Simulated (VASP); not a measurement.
# TiO2 in VASP: single point with PBE+U

Aim: the single point of TiO2 with PBE+U.

Everything below comes from runs of VASP 6.6.1. Logs are shortened: lines on timing, memory, paths and dates and some standing lists are left out, and cuts for length are marked.

### 1 The cell of the first run

The typed cell holds 18 atoms: a = 5.783 Å, b = 6.355 Å, c = 10.016 Å, α = 90.00°, β = 90.00°, γ = 90.00°.

### 2 Single point, PBE+U

INCAR reads:

```
ALGO = Normal ; EDIFF = 1E-6
ENCUT = 600 ; GGA = PE
GGA_COMPAT = False ; ISIF = 2
ISMEAR = 0 ; ISYM = 0
LASPH = True ; LCHARG = False
LDAU = True ; LDAUJ = 0 0
LDAUL = 2 -1 ; LDAUPRINT = 1
LDAUTYPE = 2 ; LDAUU = 4 0
LMAXMIX = 4 ; LREAL = False
LWAVE = False ; NBANDS = 87
NELM = 200 ; PREC = Accurate
SIGMA = 0.02
```

KPOINTS reads:

```
Automatic mesh
0
Gamma
  2 2 1
  0.5 0.5 0
```

POSCAR reads:

```
TiO2
1.0
    2.8914405924     -5.0081220131      0.0000000000
    0.0000000000      0.0000000000     -6.3553886144
    8.6743217772      5.0081220131      0.0000000000
Ti O
6 12
Direct
    0.2499755375      0.6666666667      0.2499755375
    0.7499755375      0.6666666667      0.7499755375
    0.0000489249      0.3333333333      0.5000000000
    0.5000489249      0.3333333333      0.0000000000
    0.7499755375      1.0000000000      0.2500244625
    0.2499755375      1.0000000000      0.7500244625
    0.9999942443      0.8333676762      0.2134854198
    0.4999942443      0.8333676762      0.7134854198
    0.1797747482      0.5000343429      0.3932544123
    0.6797747482      0.5000343429      0.8932544123
    0.8202310075      0.1667010096      0.3932601679
    0.3202310075      0.1667010096      0.8932601679
    0.6797747482      0.1666323238      0.1067455877
    0.1797747482      0.1666323238      0.6067455877
    0.3202310075      0.4999656571      0.1067398321
    0.8202310075      0.4999656571      0.6067398321
    0.4999942443      0.8332989904      0.2865145802
    0.9999942443      0.8332989904      0.7865145802
```

Potentials or basis: VASP PAW PBE potentials, release 64 (Ti_sv, O).

Run with:

```bash
$ cat potpaw_PBE.64/Ti_sv/POTCAR potpaw_PBE.64/O/POTCAR > POTCAR
$ mpirun -np 1 vasp_std > vasp.out
```

OUTCAR:

```text
EDIFF = 1E-6
   ENCUT = 600
   GGA = PE
   ISIF = 2
   ISMEAR = 0
   ISYM = 0
   LASPH = True
   LREAL = False
   NELM = 200
   PREC = Accurate

 ion  position               nearest neighbor table
   1  0.250  0.667  0.250-  15 1.83   7 1.83  17 1.83   9 1.83
   2  0.750  0.667  0.750-  16 1.83   8 1.83  18 1.83  10 1.83
   3  0.000  0.333  0.500-  14 1.83   9 1.83  11 1.83  16 1.83
   4  0.500  0.333  0.000-  13 1.83  10 1.83  12 1.83  15 1.83
   5  0.750  0.000  0.250-  11 1.83  17 1.83   7 1.83  13 1.83
   6  0.250  0.000  0.750-  12 1.83  18 1.83   8 1.83  14 1.83
   7  1.000  0.833  0.213-   1 1.83   5 1.83
   8  0.500  0.833  0.713-   2 1.83   6 1.83
   9  0.180  0.500  0.393-   3 1.83   1 1.83
  10  0.680  0.500  0.893-   4 1.83   2 1.83
  11  0.820  0.167  0.393-   5 1.83   3 1.83
  12  0.320  0.167  0.893-   6 1.83   4 1.83
  13  0.680  0.167  0.107-   4 1.83   5 1.83
  14  0.180  0.167  0.607-   3 1.83   6 1.83
  15  0.320  0.500  0.107-   1 1.83   4 1.83
  16  0.820  0.500  0.607-   2 1.83   3 1.83
  17  0.500  0.833  0.287-   5 1.83   1 1.83
  18  1.000  0.833  0.787-   6 1.83   2 1.83

IMPORTANT INFORMATION: All symmetrisations will be switched off!
NOSYMM: (Re-)initialisation of all symmetry stuff for point group C_1.

----------------------------------------------------------------------------------------

                                     Primitive cell

  volume of cell :     368.1216

  direct lattice vectors                    reciprocal lattice vectors
     2.891440592 -5.008122013  0.000000000     0.086462091 -0.149756735  0.000000000
     0.000000000  0.000000000 -6.355388614     0.000000000  0.000000000 -0.157346790
     8.674321777  5.008122013  0.000000000     0.086462091  0.049918912  0.000000000

  length of vectors
     5.782881185  6.355388614 10.016244026     0.172924182  0.157346790  0.099837823

  position of ions in fractional coordinates (direct lattice)
     0.249975537  0.666666667  0.249975537
     0.749975537  0.666666667  0.749975537
     0.000048925  0.333333333  0.500000000
[... 317 lines left out ...]
  o =  0.1229  v = -0.3250  0.0001 -0.9257 -0.0002  0.1938  0.0000  0.0000  0.0000  0.0000  0.0000      0.0000  0.0000  0.0000  0.0000  0.0000  0.0000  0.0000  0.0000  0.0000  0.0000
  o =  0.1229  v =  0.0000  0.0000  0.0000  0.0000  0.0000 -0.3250  0.0001 -0.9257 -0.0002  0.1938      0.0000  0.0000  0.0000  0.0000  0.0000  0.0000  0.0000  0.0000  0.0000  0.0000
  o =  0.2095  v = -0.0010  0.8665 -0.0000  0.4992 -0.0017  0.0000  0.0000  0.0000  0.0000  0.0000      0.0000  0.0000  0.0000  0.0000  0.0000  0.0000  0.0000  0.0000  0.0000  0.0000
  o =  0.2095  v =  0.0000  0.0000  0.0000  0.0000  0.0000 -0.0010  0.8665 -0.0000  0.4992 -0.0017      0.0000  0.0000  0.0000  0.0000  0.0000  0.0000  0.0000  0.0000  0.0000  0.0000
  o =  0.2179  v =  0.0000  0.0000  0.0000  0.0000  0.0000 -0.5007 -0.0017 -0.0055 -0.0009 -0.8656      0.0000  0.0000  0.0000  0.0000  0.0000  0.0000  0.0000  0.0000  0.0000  0.0000
  o =  0.2179  v = -0.5007 -0.0017 -0.0055 -0.0009 -0.8656  0.0000  0.0000  0.0000  0.0000  0.0000      0.0000  0.0000  0.0000  0.0000  0.0000  0.0000  0.0000  0.0000  0.0000  0.0000
  o =  0.2301  v =  0.0000  0.0000  0.0000  0.0000  0.0000 -0.0003  0.4993  0.0003 -0.8665  0.0002      0.0000  0.0000  0.0000  0.0000  0.0000  0.0000  0.0000  0.0000  0.0000  0.0000
  o =  0.2301  v = -0.0003  0.4993  0.0003 -0.8665  0.0002  0.0000  0.0000  0.0000  0.0000  0.0000      0.0000  0.0000  0.0000  0.0000  0.0000  0.0000  0.0000  0.0000  0.0000  0.0000

 number of electron     144.0000006 magnetization

 Free energy of the ion-electron system (eV)
  ---------------------------------------------------
  ext. energy  EPLUGINS =         0.00000000
  ---------------------------------------------------
  free energy    TOTEN  =      -142.94416546 eV

  energy without entropy =     -142.94416546  energy(sigma->0) =     -142.94416546

 E-fermi :  -1.2828     XC(G=0):  -7.4764

 val. band max:       -1.5005448848   @ k =   0.2500   0.2500   0.0000
 cond. band min:       2.6129459758   @ k =   0.2500  -0.2500   0.0000
 fundamental gap:      4.1134908606
 Fermi energy:        -1.2827634314

 k-point     1 :       0.2500    0.2500    0.0000
  band No.  band energies     occupation
      1     -57.9194      2.00000
      2     -57.9177      2.00000
      3     -57.9158      2.00000
      4     -57.9151      2.00000
      5     -57.9127      2.00000
      6     -57.9117      2.00000
[... 76 lines left out ...]
     83       3.6451      0.00000
     84       3.6949      0.00000

 k-point     2 :       0.2500   -0.2500    0.0000
  band No.  band energies     occupation
      1     -57.9194      2.00000
      2     -57.9177      2.00000
      3     -57.9158      2.00000
      4     -57.9151      2.00000
      5     -57.9127      2.00000
      6     -57.9117      2.00000
[... 76 lines left out ...]
     83       3.6451      0.00000
     84       3.6949      0.00000
 [bands above 84 left out]

------------------------ aborting loop because EDIFF is reached ----------------------------------------

  FORCE on cell =-STRESS in cart. coord.  units (eV):
  Direction    XX          YY          ZZ          XY          YZ          ZX
  --------------------------------------------------------------------------------------
  -------------------------------------------------------------------------------------
  Total        7.1161784      7.0642818      7.1535667      0.0448675     -0.0008974      0.0005043
  in kB       30.9717776     30.7459076     31.1345027      0.1952772     -0.0039056      0.0021949
  external PRESSURE =      30.9507293 kB  Pullay stress =       0.0000000 kB

 VOLUME and BASIS-vectors are now :
 -----------------------------------------------------------------------------
  energy-cutoff  :      600.00
  volume of cell :      368.12
      direct lattice vectors                 reciprocal lattice vectors
     2.891440592 -5.008122013  0.000000000     0.086462091 -0.149756735  0.000000000
     0.000000000  0.000000000 -6.355388614     0.000000000  0.000000000 -0.157346790
     8.674321777  5.008122013  0.000000000     0.086462091  0.049918912  0.000000000

 POSITION                                       TOTAL-FORCE (eV/Angst)
 -----------------------------------------------------------------------------------
      2.89116      0.00000     -4.23693         0.002005     -0.000115     -0.004433
      8.67404      0.00000     -4.23693         0.002018     -0.000082     -0.004487
      4.33730      2.50382     -2.11846        -0.000881      0.001626      0.000023
      1.44586     -2.50431     -2.11846        -0.000967      0.001675      0.000002
      4.33730     -2.50382      0.00000        -0.000918     -0.001576      0.004485
      7.22874      2.50431      0.00000        -0.000956     -0.001574      0.004363
[... 10 lines left out ...]
      3.93102     -1.06913     -5.29594         0.173413      0.100388     -0.000259
      9.71390     -1.06913     -5.29594         0.173223      0.100361     -0.000235
 -----------------------------------------------------------------------------------
    total drift:                                0.000024     -0.000245     -0.000087

  FREE ENERGIE OF THE ION-ELECTRON SYSTEM (eV)
  ---------------------------------------------------
  free  energy   TOTEN  =      -142.9441654588 eV

  energy  without entropy=     -142.9441654588  energy(sigma->0) =     -142.94416546
```

OSZICAR:

```text
N       E                     dE             d eps       ncg     rms          rms(c)
DAV:   1     0.228795398128E+04    0.22880E+04   -0.76237E+04   356   0.189E+03
DAV:   2     0.191630638696E+03   -0.20963E+04   -0.20368E+04   428   0.558E+02
DAV:   3    -0.166699496413E+03   -0.35833E+03   -0.35599E+03   434   0.231E+02
DAV:   4    -0.196987795386E+03   -0.30288E+02   -0.30248E+02   536   0.653E+01
DAV:   5    -0.199751377798E+03   -0.27636E+01   -0.27628E+01   560   0.144E+01    0.596E+01
DAV:   6    -0.141772295301E+03    0.57979E+02   -0.41043E+02   536   0.108E+02    0.229E+01
DAV:   7    -0.142809003478E+03   -0.10367E+01   -0.62625E+01   480   0.307E+01    0.138E+01
DAV:   8    -0.143065855733E+03   -0.25685E+00   -0.72912E+00   480   0.155E+01    0.478E+00
DAV:   9    -0.142902885276E+03    0.16297E+00   -0.21708E+00   504   0.841E+00    0.194E+00
DAV:  10    -0.142946704105E+03   -0.43819E-01   -0.30365E-01   496   0.286E+00    0.648E-01
DAV:  11    -0.142943593220E+03    0.31109E-02   -0.33845E-02   496   0.117E+00    0.233E-01
DAV:  12    -0.142943990829E+03   -0.39761E-03   -0.96637E-03   440   0.429E-01    0.131E-01
DAV:  13    -0.142944111856E+03   -0.12103E-03   -0.14369E-03   504   0.229E-01    0.893E-02
DAV:  14    -0.142944160439E+03   -0.48583E-04   -0.60015E-04   480   0.137E-01    0.305E-02
DAV:  15    -0.142944157737E+03    0.27026E-05   -0.64124E-05   520   0.517E-02    0.187E-02
DAV:  16    -0.142944163463E+03   -0.57267E-05   -0.53849E-05   464   0.330E-02    0.108E-02
DAV:  17    -0.142944164735E+03   -0.12722E-05   -0.16418E-05   440   0.178E-02    0.891E-03
DAV:  18    -0.142944165459E+03   -0.72337E-06   -0.69866E-06   424   0.143E-02
   1 F= -.14294417E+03 E0= -.14294417E+03  d E =-.360506E-53
```

stdout:

```text
POSCAR found type information on POSCAR TiO
 POSCAR found :  2 types and      18 ions
 scaLAPACK will be used
 -----------------------------------------------------------------------------
|                                                                             |
|                                                                             |
|     You have a (more or less) 'large supercell' and for larger cells it     |
|     might be more efficient to use real-space projection operators.         |
|     Therefore, try LREAL= Auto in the INCAR file.                           |
|     Mind: For very accurate calculation, you might also keep the            |
|     reciprocal projection scheme (i.e. LREAL=.FALSE.).                      |
|                                                                             |
 -----------------------------------------------------------------------------

 LDA part: xc-table for (Slater+PW92), standard interpolation
 POSCAR, INCAR and KPOINTS ok, starting setup
 FFT: planning ... GRIDC
 FFT: planning ... GRID_SOFT
 FFT: planning ... GRID
 WAVECAR not read
 entering main loop
```

Wall time 4 min (1 thread of Oxide Virtual Turin-like, shared host); peak memory 0.46 GiB.

What came out:

* Free energy: -142.9442 eV
* Pressure: 3.1 GPa
* Largest force: 0.208 eV/Å
* Band gap on the k mesh: 4.11 eV

Forces in eV/Å, atoms in the order of the input:
```
Ti   0.002  0.000 -0.004
Ti   0.002  0.000 -0.004
Ti  -0.001  0.002  0.000
Ti  -0.001  0.002  0.000
Ti  -0.001 -0.002  0.004
Ti  -0.001 -0.002  0.004
O   -0.174 -0.100  0.000
O   -0.174 -0.100  0.000
O    0.181 -0.102  0.000
O    0.181 -0.102  0.000
O    0.002  0.208  0.001
O    0.002  0.208  0.001
O   -0.002 -0.208  0.000
O   -0.002 -0.208  0.001
O   -0.181  0.102 -0.001
O   -0.181  0.102 -0.001
O    0.173  0.100  0.000
O    0.173  0.100  0.000
```

Levels at points of the mesh, in eV from the valence-band top:
```csv
k point,band 68,band 69,band 70,band 71,band 72,band 73,band 74,band 75,band 76,band 77
"(0.25, 0.25, 0.00)",-0.37,-0.30,-0.19,-0.17,0.00,4.11,4.19,4.25,4.45,4.49
```

Eigenvalues of the final occupation matrices:
| site | spin | trace | eigenvalues |
| --- | --- | --- | --- |
| site 1 d | 1 | 0.90 | 0.12 0.12 0.21 0.22 0.23 |
| site 1 d | 2 | 0.90 | 0.12 0.12 0.21 0.22 0.23 |
| site 2 d | 1 | 0.90 | 0.12 0.12 0.21 0.22 0.23 |
| site 2 d | 2 | 0.90 | 0.12 0.12 0.21 0.22 0.23 |
| site 3 d | 1 | 0.90 | 0.12 0.12 0.21 0.22 0.23 |
| site 3 d | 2 | 0.90 | 0.12 0.12 0.21 0.22 0.23 |
| site 4 d | 1 | 0.90 | 0.12 0.12 0.21 0.22 0.23 |
| site 4 d | 2 | 0.90 | 0.12 0.12 0.21 0.22 0.23 |
| site 5 d | 1 | 0.90 | 0.12 0.12 0.21 0.22 0.23 |
| site 5 d | 2 | 0.90 | 0.12 0.12 0.21 0.22 0.23 |
| site 6 d | 1 | 0.90 | 0.12 0.12 0.21 0.22 0.23 |
| site 6 d | 2 | 0.90 | 0.12 0.12 0.21 0.22 0.23 |

Caveat: the k points lie up to 0.63 Å⁻¹ apart; a shifted mesh leaves out Γ, where band edges can lie.
